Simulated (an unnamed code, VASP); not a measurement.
# AlTlTeO2 in VASP and in the unnamed code

```
Al Tl Te O
1.0
     1.84987    1.06802    7.56538
    -1.84987    1.06802    7.56538
     0.00000   -2.13605    7.56538
Al Tl Te O
1 1 1 2
Direct
  0.18647 0.18647 0.18647
  0.27197 0.27197 0.27197
  0.78037 0.78037 0.78037
  0.00000 0.00000 0.00000
  0.54393 0.54393 0.54393
```

Alike in both runs: task single point; functional PBE; dispersion D3(BJ); k mesh 6 × 6 × 6; occupations gaussian, width 0.1 eV; no spin polarisation.

```csv
,VASP,unnamed code
version,VASP 6.6.1,unnamed code
potentials or method,"VASP PAW PBE potentials, release 64 (Al, Tl_d, Te, O)","scalar-relativistic, plane waves, PAW"
plane-wave cutoff (eV),520,420
valence electrons in the cell,34,44
```

|  | VASP | unnamed code | unnamed code less VASP |
| --- | --- | --- | --- |
| gap on the k mesh at the Fermi level (eV) | none | none | - |
| pressure (GPa) | 12.9 | 12.5 | -0.41 |
| traceless stress, the component that is largest in VASP (GPa) | 37.36 | 36.83 | -0.533 |
| rms of the force components (eV/Å) | 5.771 | 5.677 | -0.0936 |

Atom by atom the forces differ by 0.095 eV/Å (rms over components). A gap of «none» marks a metal or a gap that the smearing closes. VASP's potentials hold 34 valence electrons a cell and the unnamed code's 44, so a difference there can come from the potentials and not from the codes.

Spin-orbit coupling is off throughout.

Cost of the runs:

- unnamed code: 17 s of wall time on 1 thread of an Intel Xeon at 2.5 GHz (Skylake/Cascade Lake), started by `dft run input.yaml --threads 1 --pin off --max-ram 2560MiB --backend cpu --events-out ev --progress --plain --runs-dir out`.

Each run was timed once on a host shared with other jobs, which can slow it. A run may also have computed things that aren't shown. The unnamed code was a development build. These times show the scale of the cost.
